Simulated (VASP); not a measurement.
Input of a VASP 6.6.1 run:

INCAR

```
PREC = Accurate ; ENCUT = 520
EDIFF = 1E-6 ; ISMEAR = -1
SIGMA = 0.05 ; LREAL = False
LASPH = True ; NELM = 80
ALGO = Normal ; ISIF = 2
LWAVE = False ; LCHARG = False
GGA = PE ; NBANDS = 16
```

Contents of KPOINTS:

```
regular mesh
0
Gamma
  7 7 7
```

Contents of POSCAR:

```
CdTe
1.0
    0.0000000000      3.2050000000      3.2050000000
    3.2050000000      0.0000000000      3.2050000000
    3.2050000000      3.2050000000      0.0000000000
Te Cd
1 1
Direct
    0.7430070000      0.7410670000      0.7510590000
    0.0049460000      0.0017800000     -0.0076110000
```

Potentials or basis: VASP PAW PBE potentials, release 64 (Te, Cd).

Run with:

```sh
$ cat potpaw_PBE.64/Te/POTCAR potpaw_PBE.64/Cd/POTCAR > POTCAR
$ mpirun -np 1 vasp_std > vasp.out
```

**Question.** Predict the band gap on the k mesh.

**Answer.** 0.83 eV.

**Question.** What does it give for the largest force?

**Answer.** 0.387 eV/Å.

**Question.** Predict the pressure.

**Answer.** 4.5 GPa.

Forces on the atoms (eV/Å):
```
Te   0.022  0.048  0.384
Cd  -0.022 -0.048 -0.384
```

Caveat: the cell differs from its parent crystal (atoms moved at random); the cell stands under pressure; spin-orbit coupling is left out, which moves the levels of the heavy elements.

The PBE single point behind this (2 atoms in its input) took 3.5 min of wall time on one MPI rank of Intel Xeon 8259CL. The host was shared, so the time is rough.
